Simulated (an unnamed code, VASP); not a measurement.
Na2S in VASP and in the unnamed code

```
Na S
1.0
     4.43869    0.00000    0.00000
    -2.21934    3.84402    0.00000
     0.00000    0.00000    5.78415
Na S
4 2
Direct
  0.00000 0.00000 0.00000
  0.00000 0.00000 0.50000
  0.33333 0.66667 0.75000
  0.66667 0.33333 0.25000
  0.33333 0.66667 0.25000
  0.66667 0.33333 0.75000
```

Alike in both runs: task single point; functional PBE-based global hybrid; k mesh 4 × 4 × 2; occupations gaussian, width 0.05 eV; no spin polarisation.

|  | VASP | unnamed code |
| --- | --- | --- |
| version | VASP 6.6.1 | unnamed code |
| potentials or method | VASP PAW PBE potentials, release 64 (Na_pv, S), cutoff 400 eV | scalar-relativistic, plane waves, PAW |
| valence electrons in the cell | 40 | 48 |

```csv
,VASP,unnamed code,unnamed code less VASP
gap on the k mesh at the Fermi level (eV),5.35,5.32,-0.032
least direct gap on the mesh (eV),5.35,5.32,-0.032
pressure (GPa),8.6,8.8,+0.20
"traceless stress, the component that is largest in VASP (GPa)",0.27,0.34,+0.075
```

VASP's potentials were made for PBE, not for PBE-based global hybrid. VASP's potentials hold 40 valence electrons a cell and the unnamed code's 48, so a difference there can come from the potentials and not from the codes. The unnamed code's warnings: stress exchange threshold loose, stress scf threshold loose.

The k mesh is coarse, so the values compare programs but aren't converged.

How long it took:

|  | VASP | unnamed code |
| --- | --- | --- |
| wall time | not given | 12 s |
| run on | 1 core | 4 threads |
| processor | Intel Xeon 6975P-C (Granite Rapids) | Arm Neoverse V1 |
| launch command | `mpirun -np 1 vasp_std > vasp.out` | `dft run input.yaml --threads 4 --pin off --max-ram 8192MiB --backend cpu --events-out ev --progress --plain --runs-dir out` |

Each time is that of a single run on a shared host, so it is rough. A run may also have computed things that aren't shown. The unnamed code was a development build.
